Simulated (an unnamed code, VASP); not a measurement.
This is a calculation of FePt for VASP 6.6.1.

File INCAR:

```
SYSTEM = FePt
  ALGO = Normal
  EDIFF = 1E-6
  EDIFFG = -0.01
  ENCUT = 600
  GGA = RP
  IBRION = 2
  ISIF = 3
  ISMEAR = -1
  ISPIN = 2
  IVDW = 13
  LASPH = .True.
  LCHARG = .False.
  LMAXMIX = 4
  LORBIT = 11
  LREAL = .False.
  LWAVE = .False.
  MAGMOM = 0 3
  NELM = 150
  NSW = 60
  PREC = Accurate
  SIGMA = 0.05
```

KPOINTS

```
k-points
0
Gamma
  10 10 7
  0 0 0
```

POSCAR

```
FePt
1.0
    2.7235000000      0.0000000000      0.0000000000
    0.0000000000      2.7235000000      0.0000000000
    0.0000000000      0.0000000000      3.7200000000
Pt Fe
1 1
Direct
    0.5000000000      0.5000000000      0.5000000000
    0.0000000000      0.0000000000      0.0000000000
```

Potentials or basis: VASP PAW PBE potentials, release 64 (Pt, Fe).

Launch:

```bash
$ cat potpaw_PBE.64/Pt/POTCAR potpaw_PBE.64/Fe/POTCAR > POTCAR
$ mpirun -np 1 vasp_std > vasp.out
```

**Question.** Set up the same calculation for the unnamed code. Potentials there: unnamed-code PAW.

**Answer.** As run (the cutoff follows the program's own potentials):

input.yaml

```yaml
crystal:
  lattice:
    - [2.7235, 0.0, 0.0]
    - [0.0, 2.7235, 0.0]
    - [0.0, 0.0, 3.72]
  atoms:
    - { symbol: Pt, position: [0.5, 0.5, 0.5] }
    - { symbol: Fe, position: [0.0, 0.0, 0.0], spin: 3.0 }
hamiltonian:
  xc: rpbe
  pseudopotentials: { kind: paw }
  dispersion: d4
magnetization:
  spin_polarized: true
kpoints:
  mp_grid: { grid: [10, 10, 7] }
scf:
  occupations: { method: fermi_dirac, width: 0.05 }
output:
  forces: true
  stress: true
relax:
  f_tol: 0.01
  max_steps: 40
  cell: { stress_tol: 0.05 }
```

Potentials or basis: unnamed-code PAW.

Launch:

```sh
$ dft run input.yaml --threads 2 --pin off --max-ram 5632MiB --backend cpu --events-out ev --progress --plain --runs-dir out
```

Both were run:

|  | VASP | unnamed code | unnamed code less VASP |
| --- | --- | --- | --- |
| net moment per atom (μB) | 1.64 | 1.64 | +0.006 |
| size of the moment on the site where the two differ most (μB) | 0.33 | 0.39 | +0.064 |
| relaxed volume (Å³/atom) | 13.60 | 13.62 | +0.028 |
| relaxed length of the cell vector where the two differ most in proportion (Å) | 2.709 | 2.711 | +0.0019 |

VASP's potentials were made for PBE, not for RPBE. Site moments also hang on the region over which each program counts them. VASP's potentials hold 18 valence electrons a cell and the unnamed code's 34, so a difference there can come from the potentials and not from the codes.

Spin-orbit coupling is off throughout. Noted on the unnamed code's run: the plane-wave basis is chosen anew once the cell has moved, so the energies of steps on either side of that aren't comparable.

How long it took:

- unnamed code: 34 s of wall time on 2 threads of an Intel Xeon at 2.5 GHz (Skylake/Cascade Lake), started by `dft run input.yaml --threads 2 --pin off --max-ram 5632MiB --backend cpu --events-out ev --progress --plain --runs-dir out`.

Each run was timed once on a host shared with other jobs, which can slow it. The unnamed code's time covers its whole relaxation, of 4 steps. The unnamed code was a development build. These times show the scale of the cost.
